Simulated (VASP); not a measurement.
# Sb in VASP: single point with PBE

Aim: the single point of Sb with PBE.

Program: VASP 6.6.1. These are calculated values, not measurements. Logs are shortened: lines on timing, memory, paths and dates and some standing lists are left out, and cuts for length are marked.

### 1 The cell of the first run

The cell holds a slab with vacuum, 2 atoms: a = 4.014 Å, b = 4.014 Å, c = 22.630 Å, α = 90.00°, β = 90.00°, γ = 120.00°.

### 2 Single point, PBE

Contents of INCAR:

```
SYSTEM = Sb
PREC = Accurate ; ENCUT = 400
EDIFF = 1E-6 ; ISMEAR = 0
SIGMA = 0.04 ; LREAL = .FALSE.
LASPH = .TRUE. ; NELM = 120
ALGO = Normal ; ISIF = 2
LWAVE = .FALSE. ; LCHARG = .FALSE.
LDIPOL = .TRUE. ; IDIPOL = 3
DIPOL = 0.5 0.5 0.627 ; GGA = PE
NBANDS = 12 ; GGA_COMPAT = .FALSE.
NELMDL = -8
```

Contents of KPOINTS:

```
Automatic mesh
0
G
  12 12 1
  0 0 0
```

Contents of POSCAR:

```
Sb
1.0
    4.0139394087      0.0000000000      0.0000000000
   -2.0069697043      3.4761734972      0.0000000000
    0.0000000000      0.0000000000     22.6300000000
Sb
2
Direct
    0.0000000000      0.0000000000      0.5897981623
    0.6666666667      0.3333333333      0.6638470607
```

Potentials or basis: VASP PAW PBE potentials, release 64 (Sb).

Command:

```
> cat potpaw_PBE.64/Sb/POTCAR > POTCAR
> mpirun -np 1 vasp_std > vasp.out
```

OUTCAR:

```text
SYSTEM = Sb
   PREC = Accurate
   ENCUT = 400
   EDIFF = 1E-6
   ISMEAR = 0
   LREAL = .FALSE.
   LASPH = .TRUE.
   NELM = 120
   ISIF = 2
   GGA = PE
   NELMDL = -8

 ion  position               nearest neighbor table
   1  0.000  0.000  0.590-   2 2.86   2 2.86   2 2.86
   2  0.667  0.333  0.664-   1 2.86   1 2.86   1 2.86

  LATTYP: Found a hexagonal cell.
 ALAT       =     4.0139394087
 C/A-ratio  =     5.6378529160

  Lattice vectors:

 A1 = (   4.0139394087,   0.0000000000,   0.0000000000)
 A2 = (  -2.0069697043,   3.4761734972,   0.0000000000)
 A3 = (   0.0000000000,   0.0000000000,  22.6300000000)

Analysis of symmetry for initial positions (statically):
=====================================================================
 Subroutine PRICEL returns:
 Original cell was already a primitive cell.

 Routine SETGRP: Setting up the symmetry group for a
 hexagonal supercell.

 Subroutine GETGRP returns: Found 12 space group operations
 (whereof  6 operations were pure point group operations)
 out of a pool of 24 trial point group operations.

The static configuration has the point symmetry C_3v.
 The point group associated with its full space group is D_3d.

Analysis of symmetry for dynamics (positions and initial velocities):
=====================================================================
 Subroutine PRICEL returns:
 Original cell was already a primitive cell.

 Routine SETGRP: Setting up the symmetry group for a
 hexagonal supercell.

 Subroutine GETGRP returns: Found 12 space group operations
 (whereof  6 operations were pure point group operations)
 out of a pool of 24 trial point group operations.

The dynamic configuration has the point symmetry C_3v.
 The point group associated with its full space group is D_3d.

 Subroutine INISYM returns: Found 12 space group operations
 (whereof  6 operations are pure point group operations),
 and found     1 'primitive' translations

----------------------------------------------------------------------------------------

                                     Primitive cell

  volume of cell :     315.7598

  direct lattice vectors                    reciprocal lattice vectors
     4.013939409  0.000000000  0.000000000     0.249131812  0.143836319  0.000000000
    -2.006969704  3.476173497  0.000000000     0.000000000  0.287672638  0.000000000
     0.000000000  0.000000000 22.630000000     0.000000000  0.000000000  0.044189129

  length of vectors
     4.013939409  4.013939409 22.630000000     0.287672638  0.287672638  0.044189129

  position of ions in fractional coordinates (direct lattice)
     0.000000000  0.000000000  0.589798162
     0.666666667  0.333333333  0.663847061

  ion indices of the primitive-cell ions
   primitive index   ion index
                 1           1
                 2           2

----------------------------------------------------------------------------------------

 KPOINTS: Automatic mesh

Automatic generation of k-mesh.
 Grid dimensions read from file:
 generate k-points for:   12   12    1

 Generating k-lattice:

  Cartesian coordinates                     Fractional coordinates (reciprocal lattice)
     0.020760984  0.011986360  0.000000000     0.083333333  0.000000000  0.000000000
     0.000000000  0.023972720  0.000000000     0.000000000  0.083333333  0.000000000
     0.000000000  0.000000000  0.044189129     0.000000000  0.000000000  1.000000000

  Length of vectors
     0.023972720  0.023972720  0.044189129

  Shift w.r.t. Gamma in fractional coordinates (k-lattice)
     0.000000000  0.000000000  0.000000000

 Subroutine IBZKPT returns following result:
 ===========================================

 Found     19 irreducible k-points:

 Following reciprocal coordinates:
            Coordinates               Weight
  0.000000  0.000000  0.000000      1.000000
  0.083333  0.000000  0.000000      6.000000
  0.166667  0.000000  0.000000      6.000000
  0.250000  0.000000  0.000000      6.000000
  0.333333 -0.000000  0.000000      6.000000
  0.416667 -0.000000  0.000000      6.000000
[... 11 lines left out ...]
  0.333333  0.250000  0.000000     12.000000
  0.333333  0.333333  0.000000      2.000000
   k-points           NKPTS =     19   k-points in BZ     NKDIM =     19   number of bands    NBANDS=     12
   number of dos      NEDOS =    301   number of ions     NIONS =      2
   total plane-waves  NPLWV = 117600
   dimension x,y,z NGX =    28 NGY =   28 NGZ =  150
   dimension x,y,z NGXF=    56 NGYF=   56 NGZF=  300
   ions per type =               2
   NGX,Y,Z   is equivalent  to a cutoff of  11.60, 11.60, 11.02 a.u.
   NGXF,Y,Z  is equivalent  to a cutoff of  23.19, 23.19, 22.04 a.u.
 SYSTEM =  Sb
   PREC   = accura    normal or accurate (medium, high low for compatibility)
   ISTART =      0    job   : 0-new  1-cont  2-samecut
   ICHARG =      2    charge: 1-file 2-atom 10-const
   ISPIN  =      1    spin polarized calculation?
   LNONCOLLINEAR =      F non collinear calculations
   LSORBIT =      F    spin-orbit coupling
   LASPH  =      T    aspherical Exc in radial PAW
   ENCUT  =  400.0 eV  29.40 Ry    5.42 a.u.   6.55  6.55 36.90*2*pi/ulx,y,z
   NELM   =    120;   NELMIN=  2; NELMDL= -8     # of ELM steps
   EDIFF  = 0.1E-05   stopping-criterion for ELM
   LREAL  =      F    real-space projection
   EDIFFG = 0.1E-04   stopping-criterion for IOM
   NSW    =      0    number of steps for IOM
   IBRION =     -1    ionic relax: 0-MD 1-quasi-New 2-CG
   NFREE  =      0    steps in history (QN), initial steepest desc. (CG)
   ISIF   =      2    stress and relaxation
   ISYM   =      2    0-nonsym 1-usesym 2-fastsym
   POTIM  = 0.5000    time-step for ionic-motion
   TEBEG  =    0.0;   TEEND  =   0.0 temperature during run
   PSTRESS=    0.0 pullay stress
   NELECT =      10.0000    total number of electrons
   NUPDOWN=      -1.0000    fix difference up-down
   EMIN   =  10.00;   EMAX   =-10.00  energy-range for DOS
   EFERMI =   0.00;   METHOD = LEGACY
   ISMEAR =     0;   SIGMA  =   0.04  broadening in eV -4-tet -1-fermi 0-gaus
   EFERMI_NEDOS =   21; number of points for ismear=-14 and -15
   IALGO  =     38    algorithm
   IMIX   =      4    mixing-type and parameters
     AMIX     =   0.40;   BMIX     =  1.00
     AMIX_MAG =   1.60;   BMIX_MAG =  1.00
  volume/ion in A,a.u.               =     157.88      1065.43
  Fermi-wavevector in a.u.,A,eV,Ry     =   0.517952  0.978787  3.650088  0.268274
  Thomas-Fermi vector in A             =   1.534612
   LORBIT       =      0    0 simple, 1 ext, 2 COOP (PROOUT), +10 PAW based schemes
   GGA     = PE    functional components
   LHFCALC =     F    Hartree Fock is set to
   AEXX    =    0.0000 exact exchange contribution
   IVDW    =     0    specifies the selected vdW correction
   LEPSILON=     F    determine dielectric tensor
   LRPA    =     F    only Hartree local field effects (RPA)
 non-spin polarized calculation
 Gauss-broadening in eV      SIGMA  =   0.04
  energy-cutoff  :      400.00
  volume of cell :      315.76
 maximum number of plane-waves:      5809
 NGX is ok and might be reduce to    28

 dipolmoment           0.000000      0.000000     -0.000000 electrons x Angstroem

 number of electron      10.0000001 magnetization

 dipolmoment           0.000000      0.000000      0.000000 electrons x Angstroem

 Free energy of the ion-electron system (eV)
  ---------------------------------------------------
  ext. energy  EPLUGINS =         0.00000000
  ---------------------------------------------------
  free energy    TOTEN  =        -8.08227230 eV

  energy without entropy =       -8.08227230  energy(sigma->0) =       -8.08227230

 E-fermi :  -2.1842     XC(G=0):  -2.4435

 val. band max:       -2.3652288503   @ k =   0.0000   0.0000   0.0000
 cond. band min:      -1.3562489183   @ k =   0.3333  -0.0000   0.0000
 fundamental gap:      1.0089799320
 Fermi energy:        -2.1842488156

 k-point     1 :       0.0000    0.0000    0.0000
  band No.  band energies     occupation
      1     -14.1314      2.00000
      2      -9.0526      2.00000
      3      -3.4317      2.00000
      4      -2.3652      2.00000
      5      -2.3652      2.00000
      6      -0.6602      0.00000
      7       0.4010      0.00000
      8       0.4010      0.00000
      9       1.6251      0.00000
     10       1.8756      0.00000
     11       2.5071      0.00000
     12       2.9094      0.00000

 k-point     2 :       0.0833    0.0000    0.0000
  band No.  band energies     occupation
      1     -14.0522      2.00000
      2      -9.0345      2.00000
      3      -3.3886      2.00000
      4      -3.1533      2.00000
      5      -2.5557      2.00000
      6      -0.2203      0.00000
      7       0.3333      0.00000
      8       0.5731      0.00000
      9       1.7506      0.00000
     10       1.9641      0.00000
     11       2.5912      0.00000
     12       3.0008      0.00000

 k-point     3 :       0.1667    0.0000    0.0000
  band No.  band energies     occupation
      1     -13.8168      2.00000
      2      -9.0138      2.00000
      3      -4.3450      2.00000
      4      -3.2889      2.00000
      5      -2.9726      2.00000
      6      -0.6907      0.00000
      7       0.8870      0.00000
      8       0.9342      0.00000
      9       2.0181      0.00000
     10       2.2429      0.00000
     11       2.8311      0.00000
     12       3.2458      0.00000
[... 211 lines left out ...]
 k-point    18 :       0.3333    0.2500    0.0000
  band No.  band energies     occupation
      1     -11.6333      2.00000
      2     -10.6066      2.00000
      3      -6.0775      2.00000
      4      -4.8721      2.00000
      5      -4.1397      2.00000
      6      -1.0619      0.00000
      7       0.5582      0.00000
      8       1.1564      0.00000
      9       3.8226      0.00000
     10       4.2492      0.00000
     11       4.5376      0.00000
     12       5.0938      0.00000

 k-point    19 :       0.3333    0.3333    0.0000
  band No.  band energies     occupation
      1     -11.1038      2.00000
      2     -11.1038      2.00000
      3      -6.2641      2.00000
      4      -4.4955      2.00000
      5      -4.4955      2.00000
      6      -1.2859      0.00000
      7       0.9687      0.00000
      8       0.9687      0.00000
      9       3.9884      0.00000
     10       4.9732      0.00000
     11       4.9732      0.00000
     12       5.4467      0.00000

------------------------ aborting loop because EDIFF is reached ----------------------------------------

 vacuum level on the upper side and lower side of the slab       (xc-potential included)        -0.011        -0.011

  FORCE on cell =-STRESS in cart. coord.  units (eV):
  Direction    XX          YY          ZZ          XY          YZ          ZX
  --------------------------------------------------------------------------------------
  -------------------------------------------------------------------------------------
  Total        0.9988033      0.9988033      0.1122750      0.0000000      0.0000000     -0.0000000
  in kB        5.0679664      5.0679664      0.5696875      0.0000000      0.0000000     -0.0000000
  external PRESSURE =       3.5685401 kB  Pullay stress =       0.0000000 kB

 VOLUME and BASIS-vectors are now :
 -----------------------------------------------------------------------------
  energy-cutoff  :      400.00
  volume of cell :      315.76
      direct lattice vectors                 reciprocal lattice vectors
     4.013939409  0.000000000  0.000000000     0.249131812  0.143836319  0.000000000
    -2.006969704  3.476173497  0.000000000     0.000000000  0.287672638  0.000000000
     0.000000000  0.000000000 22.630000000     0.000000000  0.000000000  0.044189129

 POSITION                                       TOTAL-FORCE (eV/Angst)
 -----------------------------------------------------------------------------------
      0.00000      0.00000     13.34713         0.000000      0.000000     -0.069955
      2.00697      1.15872     15.02286        -0.000000     -0.000000      0.069955
 -----------------------------------------------------------------------------------
    total drift:                               -0.000000      0.000000     -0.000002

  FREE ENERGIE OF THE ION-ELECTRON SYSTEM (eV)
  ---------------------------------------------------
  free  energy   TOTEN  =        -8.0822723017 eV

  energy  without entropy=       -8.0822723017  energy(sigma->0) =       -8.08227230

 vacuum level on the upper side and lower side of the slab         2.127         2.127
```

Wall time 49 s (1 thread of Intel Xeon (Emerald Rapids), shared host); peak memory 0.31 GiB.

What came out:

```yaml
Free_energy: -8.0823 eV
Largest_force: 0.070 eV/Å
Band_gap_on_the_k_mesh: 1.01 eV (least direct gap 1.71 eV)
```

Forces in eV/Å, atoms in the order of the input:
```
Sb   0.000  0.000 -0.070
Sb   0.000  0.000  0.070
```

Caveat: spin-orbit coupling is left out, which moves the levels of the heavy elements.
